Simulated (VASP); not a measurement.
# HfO2 (Fm-3m) in VASP: settings compared

Aim: see how the results for HfO2 move with the level of theory and the settings. Levels: LDA, r2SCAN. Tasks: relaxation of cell and atoms.

Program: VASP 6.6.1. These are calculated values, not measurements. Logs are shortened: lines on timing, memory, paths and dates and some standing lists are left out, and cuts for length are marked.

## (1) The cell of the first run

The structure is cubic, space group Fm-3m (No. 225). The conventional cell has a = 5.115 Å, b = 5.115 Å, c = 5.115 Å, α = 90.00°, β = 90.00°, γ = 90.00°. Hf (site symmetry m-3m) has 8 O at 2.21 Å within 2.9 Å. O (site symmetry -43m) has 4 Hf at 2.21 Å and 6 O at 2.56 Å within 2.9 Å.

## (2) Relaxation of cell and atoms, LDA

The input, INCAR:

```
SYSTEM = HfO2
ALGO = Normal
EDIFF = 1E-7
EDIFFG = -0.05
ENCUT = 600
GGA_COMPAT = .FALSE.
IBRION = 2
ISIF = 3
ISMEAR = 0
LASPH = .TRUE.
LCHARG = .FALSE.
LREAL = .FALSE.
LWAVE = .FALSE.
NELM = 120
NELMIN = 4
NSW = 60
PREC = Accurate
SIGMA = 0.01
```

The input, KPOINTS:

```
k-points
0
G
  8 8 8
  0 0 0
```

The input, POSCAR:

```
HfO2
1.0
    0.0000000000      2.5575000000      2.5575000000
    2.5575000000      0.0000000000      2.5575000000
    2.5575000000      2.5575000000      0.0000000000
Hf O
1 2
Direct
    0.0000000000      0.0000000000      0.0000000000
    0.2500000000      0.2500000000      0.2500000000
    0.7500000000      0.7500000000      0.7500000000
```

Potentials or basis: VASP PAW LDA potentials, release 64 (Hf_pv, O).

On the command line:

```sh
$ cat potpaw_LDA.64/Hf_pv/POTCAR potpaw_LDA.64/O/POTCAR > POTCAR
$ mpirun -np 1 vasp_std > vasp.out
```

OUTCAR:

```text
SYSTEM = HfO2
   EDIFF = 1E-7
   EDIFFG = -0.05
   ENCUT = 600
   IBRION = 2
   ISIF = 3
   ISMEAR = 0
   LASPH = .TRUE.
   LREAL = .FALSE.
   NELM = 120
   NELMIN = 4
   NSW = 60
   PREC = Accurate

 ion  position               nearest neighbor table
   1  0.000  0.000  0.000-   3 2.21   3 2.21   3 2.21   2 2.21   3 2.21   2 2.21   2 2.21   2 2.21

   2  0.250  0.250  0.250-   1 2.21   1 2.21   1 2.21   1 2.21
   3  0.750  0.750  0.750-   1 2.21   1 2.21   1 2.21   1 2.21

  LATTYP: Found a face centered cubic cell.
 ALAT       =     5.1150000000

  Lattice vectors:

 A1 = (   0.0000000000,   2.5575000000,   2.5575000000)
 A2 = (   2.5575000000,   0.0000000000,   2.5575000000)
 A3 = (   2.5575000000,   2.5575000000,   0.0000000000)

Analysis of symmetry for initial positions (statically):
=====================================================================
 Subroutine PRICEL returns:
 Original cell was already a primitive cell.

 Routine SETGRP: Setting up the symmetry group for a
 face centered cubic supercell.

 Subroutine GETGRP returns: Found 48 space group operations
 (whereof 48 operations were pure point group operations)
 out of a pool of 48 trial point group operations.

The static configuration has the point symmetry O_h .

Analysis of symmetry for dynamics (positions and initial velocities):
=====================================================================
 Subroutine PRICEL returns:
 Original cell was already a primitive cell.

 Routine SETGRP: Setting up the symmetry group for a
 face centered cubic supercell.

 Subroutine GETGRP returns: Found 48 space group operations
 (whereof 48 operations were pure point group operations)
 out of a pool of 48 trial point group operations.

The dynamic configuration has the point symmetry O_h .

 Subroutine INISYM returns: Found 48 space group operations
 (whereof 48 operations are pure point group operations),
 and found     1 'primitive' translations

----------------------------------------------------------------------------------------

                                     Primitive cell

  volume of cell :      33.4562

  direct lattice vectors                    reciprocal lattice vectors
     0.000000000  2.557500000  2.557500000    -0.195503421  0.195503421  0.195503421
     2.557500000  0.000000000  2.557500000     0.195503421 -0.195503421  0.195503421
     2.557500000  2.557500000  0.000000000     0.195503421  0.195503421 -0.195503421

  length of vectors
     3.616851186  3.616851186  3.616851186     0.338621859  0.338621859  0.338621859
[... 107 lines left out ...]
   LORBIT       =      0    0 simple, 1 ext, 2 COOP (PROOUT), +10 PAW based schemes
   GGA     = CA    functional components
   LHFCALC =     F    Hartree Fock is set to
   AEXX    =    0.0000 exact exchange contribution
   IVDW    =     0    specifies the selected vdW correction
   LEPSILON=     F    determine dielectric tensor
   LRPA    =     F    only Hartree local field effects (RPA)
 conjugate gradient relaxation of ions
 non-spin polarized calculation
 Gauss-broadening in eV      SIGMA  =   0.01
  energy-cutoff  :      600.00
  volume of cell :       33.46
 maximum number of plane-waves:      1139
 NGX is ok and might be reduce to    30
   NGX = 15   NGY = 15   NGZ = 15

--------------------------------------- Ionic step        1  -------------------------------------------

 number of electron      21.9999993 magnetization

 Free energy of the ion-electron system (eV)
  ---------------------------------------------------
  ext. energy  EPLUGINS =         0.00000000
  ---------------------------------------------------
  free energy    TOTEN  =       -32.91610305 eV

  energy without entropy =      -32.91610305  energy(sigma->0) =      -32.91610305

------------------------ aborting loop because EDIFF is reached ----------------------------------------

  FORCE on cell =-STRESS in cart. coord.  units (eV):
  Direction    XX          YY          ZZ          XY          YZ          ZX
  --------------------------------------------------------------------------------------
  -------------------------------------------------------------------------------------
  Total       -4.0873770     -4.0873770     -4.0873770      0.0000000      0.0000000     -0.0000000
  in kB     -195.7394444   -195.7394444   -195.7394444      0.0000000      0.0000000     -0.0000000
  external PRESSURE =    -195.7394444 kB  Pullay stress =       0.0000000 kB
[... 98 lines left out ...]
--------------------------------------- Ionic step        4  -------------------------------------------

 number of electron      22.0000003 magnetization

 Free energy of the ion-electron system (eV)
  ---------------------------------------------------
  ext. energy  EPLUGINS =         0.00000000
  ---------------------------------------------------
  free energy    TOTEN  =       -33.08544202 eV

  energy without entropy =      -33.08544202  energy(sigma->0) =      -33.08544202

 E-fermi :   4.6135     XC(G=0): -12.5933

 val. band max:        4.5285647247   @ k =   0.5000   0.5000   0.0000
 cond. band min:       8.2649188963   @ k =   0.5000   0.5000   0.0000
 fundamental gap:      3.7363541717
 Fermi energy:         4.6134956152

 k-point     1 :       0.0000    0.0000    0.0000
  band No.  band energies     occupation
      1     -24.7290      2.00000
      2     -24.7290      2.00000
      3     -24.7290      2.00000
      4     -14.2869      2.00000
      5     -10.8469      2.00000
      6      -1.2170      2.00000
      7      -1.2170      2.00000
      8      -1.2170      2.00000
      9       3.8891      2.00000
     10       3.8891      2.00000
     11       3.8891      2.00000
     12       8.3337      0.00000
     13       8.3337      0.00000
     14      10.6495      0.00000
[... 401 lines left out ...]
      2     -24.9599      2.00000
      3     -24.8314      2.00000
      4     -12.4854      2.00000
      5     -11.7891      2.00000
      6      -0.6418      2.00000
      7      -0.1979      2.00000
      8       0.7590      2.00000
      9       2.2040      2.00000
     10       3.0890      2.00000
     11       3.2334      2.00000
     12       9.1422      0.00000
     13       9.5985      0.00000
     14      11.9723      0.00000
     15      13.0222      0.00000

 [... further k-points ...]

------------------------ aborting loop because EDIFF is reached ----------------------------------------

  FORCE on cell =-STRESS in cart. coord.  units (eV):
  Direction    XX          YY          ZZ          XY          YZ          ZX
  --------------------------------------------------------------------------------------
  -------------------------------------------------------------------------------------
  Total       -0.0244552     -0.0244552     -0.0244552     -0.0000000      0.0000000      0.0000000
  in kB       -1.2684953     -1.2684953     -1.2684953     -0.0000000      0.0000000      0.0000000
  external PRESSURE =      -1.2684953 kB  Pullay stress =       0.0000000 kB
[... 18 lines left out ...]
  FREE ENERGIE OF THE ION-ELECTRON SYSTEM (eV)
  ---------------------------------------------------
  free  energy   TOTEN  =       -33.0854420180 eV

  energy  without entropy=      -33.0854420180  energy(sigma->0) =      -33.08544202

 reached required accuracy - stopping structural energy minimisation
```

Run time: 55 s. Hardware: 1 thread of Intel Xeon (Emerald Rapids), shared host; peak memory 0.17 GiB.

What came out:

```yaml
Free_energy: -33.0854 eV
Relaxed_volume: 10.30 Å³/atom
Relaxed_cell: a = 3.522 Å, b = 3.522 Å, c = 3.522 Å, α = 60.00°, β = 60.00°, γ = 60.00°
Space_group_after_relaxing_to_0.1_Å: Fm-3m (No. 225)
Energy_gained_by_relaxing: 56.4 meV/atom
Ionic_steps: 4
Pressure_after_relaxing: -0.1 GPa
Band_gap_on_the_k_mesh: 3.74 eV
```

Step by step:
```tsv
step	energy change (eV)	largest force (eV/Å)	pressure (GPa)	volume (Å³)
1	0.0000	0.0000	-19.57	33.46
2	0.3007	0.0000	46.76	27.28
3	-0.1691	0.0000	-0.80	30.96
4	-0.1693	0.0000	-0.13	30.89
```

Final structure:
```
Hf O
1.0
     0.00000    2.49031    2.49031
     2.49031    0.00000    2.49031
     2.49031    2.49031    0.00000
Hf O
1 2
Direct
  0.00000 0.00000 0.00000
  0.25000 0.25000 0.25000
  0.75000 0.75000 0.75000
```

Levels at points of the mesh, in eV from the valence-band top:
```csv
k point,band 7,band 8,band 9,band 10,band 11,band 12,band 13,band 14,band 15
"(0.00, 0.00, 0.00)",-5.75,-5.75,-0.64,-0.64,-0.64,3.81,3.81,6.12,11.05
"(0.50, 0.00, 0.00)",-4.66,-3.14,-2.88,-1.90,-1.90,4.62,4.62,7.45,8.97
"(0.50, 0.50, 0.00)",-3.60,-3.60,-1.64,-1.64,0.00,3.74,5.61,7.10,8.56
```

Caveat: spin-orbit coupling is left out, which moves the levels of the heavy elements.

## (3) Relaxation of cell and atoms, r2SCAN

POSCAR is that of step 2.

The input, INCAR.step1:

```
SYSTEM = HfO2
ALGO = Normal
EDIFF = 1E-5
EDIFFG = -0.005
ENCUT = 660
GGA = PE
GGA_COMPAT = .FALSE.
IBRION = 2
ISIF = 3
ISMEAR = 0
LASPH = .TRUE.
LCHARG = .FALSE.
LREAL = .FALSE.
LWAVE = .TRUE.
NELM = 120
NELMIN = 4
NSW = 100
PREC = Accurate
SIGMA = 0.01
```

The input, INCAR.step2:

```
SYSTEM = HfO2
ALGO = Normal
EDIFF = 1E-7
EDIFFG = -0.05
ENCUT = 660
GGA_COMPAT = .FALSE.
IBRION = 2
ISIF = 3
ISMEAR = 0
ISTART = 1
LASPH = .TRUE.
LCHARG = .FALSE.
LMIXTAU = .TRUE.
LREAL = .FALSE.
LWAVE = .FALSE.
METAGGA = R2SCAN
NELM = 120
NELMIN = 4
NSW = 60
PREC = Accurate
SIGMA = 0.01
```

KPOINTS is that of step 2.

Potentials or basis: VASP PAW PBE potentials, release 64 (Hf_pv, O).

On the command line:

```sh
$ cat potpaw_PBE.64/Hf_pv/POTCAR potpaw_PBE.64/O/POTCAR > POTCAR
$ cp INCAR.step1 INCAR
$ mpirun -np 1 vasp_std > vasp.out
$ cp INCAR.step2 INCAR
$ mpirun -np 1 vasp_std > vasp.out
```

OUTCAR:

```text
SYSTEM = HfO2
   EDIFF = 1E-7
   EDIFFG = -0.05
   ENCUT = 660
   IBRION = 2
   ISIF = 3
   ISMEAR = 0
   ISTART = 1
   LASPH = .TRUE.
   LREAL = .FALSE.
   METAGGA = R2SCAN
   NELM = 120
   NELMIN = 4
   NSW = 60
   PREC = Accurate

 ion  position               nearest neighbor table
   1  0.000  0.000  0.000-   3 2.21   3 2.21   3 2.21   2 2.21   3 2.21   2 2.21   2 2.21   2 2.21

   2  0.250  0.250  0.250-   1 2.21   1 2.21   1 2.21   1 2.21
   3  0.750  0.750  0.750-   1 2.21   1 2.21   1 2.21   1 2.21

  LATTYP: Found a face centered cubic cell.
 ALAT       =     5.1150000000

  Lattice vectors:

 A1 = (   0.0000000000,   2.5575000000,   2.5575000000)
 A2 = (   2.5575000000,   0.0000000000,   2.5575000000)
 A3 = (   2.5575000000,   2.5575000000,   0.0000000000)

Analysis of symmetry for initial positions (statically):
[... 273 lines left out ...]
      5     -12.6631      2.00000
      6      -1.4857      2.00000
      7      -1.4857      2.00000
      8      -1.4857      2.00000
      9       3.4435      2.00000
     10       3.4435      2.00000
     11       3.4435      2.00000
     12       8.5544      0.00000
     13       8.5544      0.00000
     14      10.7362      0.00000
[... 401 lines left out ...]
      2     -26.6576      2.00000
      3     -26.5452      2.00000
      4     -14.1410      2.00000
      5     -13.5530      2.00000
      6      -0.9276      2.00000
      7      -0.5241      2.00000
      8       0.4393      2.00000
      9       1.7668      2.00000
     10       2.6772      2.00000
     11       2.7934      2.00000
     12       9.2430      0.00000
     13       9.6992      0.00000
     14      11.8091      0.00000
     15      12.9257      0.00000

 [... further k-points ...]

------------------------ aborting loop because EDIFF is reached ----------------------------------------

  FORCE on cell =-STRESS in cart. coord.  units (eV):
  Direction    XX          YY          ZZ          XY          YZ          ZX
  --------------------------------------------------------------------------------------
  -------------------------------------------------------------------------------------
  Total       -0.0694437     -0.0694437     -0.0694437      0.0000000      0.0000000     -0.0000000
  in kB       -3.4892981     -3.4892981     -3.4892981      0.0000000      0.0000000     -0.0000000
  external PRESSURE =      -3.4892981 kB  Pullay stress =       0.0000000 kB
[... 18 lines left out ...]
  FREE ENERGIE OF THE ION-ELECTRON SYSTEM (eV)
  ---------------------------------------------------
  free  energy   TOTEN  =       -68.5704503209 eV

  energy  without entropy=      -68.5704503209  energy(sigma->0) =      -68.57045032

 reached required accuracy - stopping structural energy minimisation
```

OUTCAR.step1:

```text
SYSTEM = HfO2
   EDIFF = 1E-5
   EDIFFG = -0.005
   ENCUT = 660
   GGA = PE
   IBRION = 2
   ISIF = 3
   ISMEAR = 0
   LASPH = .TRUE.
   LREAL = .FALSE.
[... 875 lines left out ...]
  -------------------------------------------------------------------------------------
  Total       -0.0029328     -0.0029328     -0.0029328     -0.0000000      0.0000000     -0.0000000
  in kB       -0.1441953     -0.1441953     -0.1441953     -0.0000000      0.0000000     -0.0000000
  external PRESSURE =      -0.1441953 kB  Pullay stress =       0.0000000 kB
[... 18 lines left out ...]
  FREE ENERGIE OF THE ION-ELECTRON SYSTEM (eV)
  ---------------------------------------------------
  free  energy   TOTEN  =       -30.2613943548 eV

  energy  without entropy=      -30.2613943548  energy(sigma->0) =      -30.26139435

 reached required accuracy - stopping structural energy minimisation
```

OSZICAR.step1:

```text
N       E                     dE             d eps       ncg     rms          rms(c)
DAV:   1     0.113837563862E+03    0.11384E+03   -0.15078E+04   870   0.176E+03
DAV:   2    -0.314746050248E+02   -0.14531E+03   -0.13911E+03  1094   0.349E+02
DAV:   3    -0.360442304905E+02   -0.45696E+01   -0.45663E+01  1150   0.598E+01
DAV:   4    -0.360688071254E+02   -0.24577E-01   -0.24574E-01  1066   0.480E+00
[... 49 lines left out ...]
       N       E                     dE             d eps       ncg     rms          rms(c)
DAV:   1    -0.302614307969E+02   -0.41582E-04   -0.93369E-04   982   0.300E-01    0.738E-02
DAV:   2    -0.302614011563E+02    0.29641E-04   -0.11358E-04   933   0.847E-02    0.309E-02
DAV:   3    -0.302613955111E+02    0.56452E-05   -0.66141E-06   512   0.240E-02    0.122E-02
DAV:   4    -0.302613943548E+02    0.11563E-05   -0.50545E-06   568   0.188E-02
   7 F= -.30261394E+02 E0= -.30261394E+02  d E =-.403208E-05
```

It took 6.5 min on 1 thread of Intel Xeon 8481C, shared host; peak memory 0.2 GiB.

What came out:

* Free energy: -68.5705 eV
* Relaxed volume: 10.63 Å³/atom
* Relaxed cell: a = 3.559 Å, b = 3.559 Å, c = 3.559 Å, α = 60.00°, β = 60.00°, γ = 60.00°
* Space group after relaxing (to 0.1 Å): Fm-3m (No. 225)
* Energy gained by relaxing: 21.5 meV/atom
* Ionic steps: 3
* Pressure after relaxing: -0.3 GPa
* Band gap on the k mesh: 4.36 eV

The path:
```csv
step,energy change (eV),largest force (eV/Å),pressure (GPa),volume (Å³)
1,0.0000,0.0000,-12.40,33.46
2,0.1166,0.0000,25.91,29.45
3,-0.0644,0.0000,-0.35,31.89
```

Final structure:
```xyz
3
Lattice="0.0000 2.5169 2.5169 2.5169 0.0000 2.5169 2.5169 2.5169 0.0000" Properties=species:S:1:pos:R:3 pbc="T T T"
Hf    0.0000    0.0000    0.0000
O     1.2584    1.2584    1.2584
O     3.7753    3.7753    3.7753
```

Caveat: the PAW data sets were made with another functional, which shifts forces and pressure a little; spin-orbit coupling is left out, which moves the levels of the heavy elements.
